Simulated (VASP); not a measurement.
Write the native input for VASP 6.6.1 that does the following.

* Task: single point
* Functional: PBE
* Potentials or basis: VASP PAW PBE potentials, release 64 (Zr_sv, Si)
* Cutoff: 500 eV
* k mesh: 6 × 6 × 4
* Occupations: gaussian, width 0.1 eV
* Spin: no spin polarisation
* Dipole correction: no
* Further INCAR settings: ALGO = Normal; EDIFF = 1e-06; NBANDS = 30

The structure of ZrSi7 lies in POSCAR:

```
ZrSi7
1.0
    5.3069181971      0.0000000000      0.0000000000
   -2.6534590986      4.5959259745      0.0000000000
    0.0000000000      0.0000000000      5.2078930173
Zr Si
1 7
Direct
    0.0000000000      0.0000000000      0.0000000000
    0.4964971416      0.9929942832      0.0000000000
    0.4964971416      0.5035028584      0.0000000000
    0.0070057168      0.5035028584      0.0000000000
    0.3250487661      0.1625243831      0.5000000000
    0.8374756169      0.1625243831      0.5000000000
    0.8374756169      0.6749512339      0.5000000000
    0.3333333333      0.6666666667      0.5000000000
```

The cell was generated, and may not be a known phase.

One way to write it, as run:

INCAR

```
SYSTEM = ZrSi7
ALGO = Normal ; EDIFF = 1E-6
ENCUT = 500 ; GGA = PE
GGA_COMPAT = .False. ; ISIF = 2
ISMEAR = 0 ; LASPH = .True.
LCHARG = .False. ; LREAL = .False.
LWAVE = .False. ; NBANDS = 30
NELM = 120 ; PREC = Accurate
SIGMA = 0.1
```

KPOINTS

```
k-points
0
Gamma
  6 6 4
  0 0 0
```

Potentials or basis: VASP PAW PBE potentials, release 64 (Zr_sv, Si).

The run is started by

```sh
$ cat potpaw_PBE.64/Zr_sv/POTCAR potpaw_PBE.64/Si/POTCAR > POTCAR
$ mpirun -np 1 vasp_std > vasp.out
```

Results of the run:

- Pressure: 0.0 GPa
- Largest force: 0.356 eV/Å
- Band gap on the k mesh: zero (bands 20 and 21 overlap by 2.21 eV)

Caveat: the stress differs along the axes, from -4 to 2 GPa.

Wall time 71 s on 1 thread of Intel Xeon 8481C, on a shared host, peak memory 0.26 GiB.
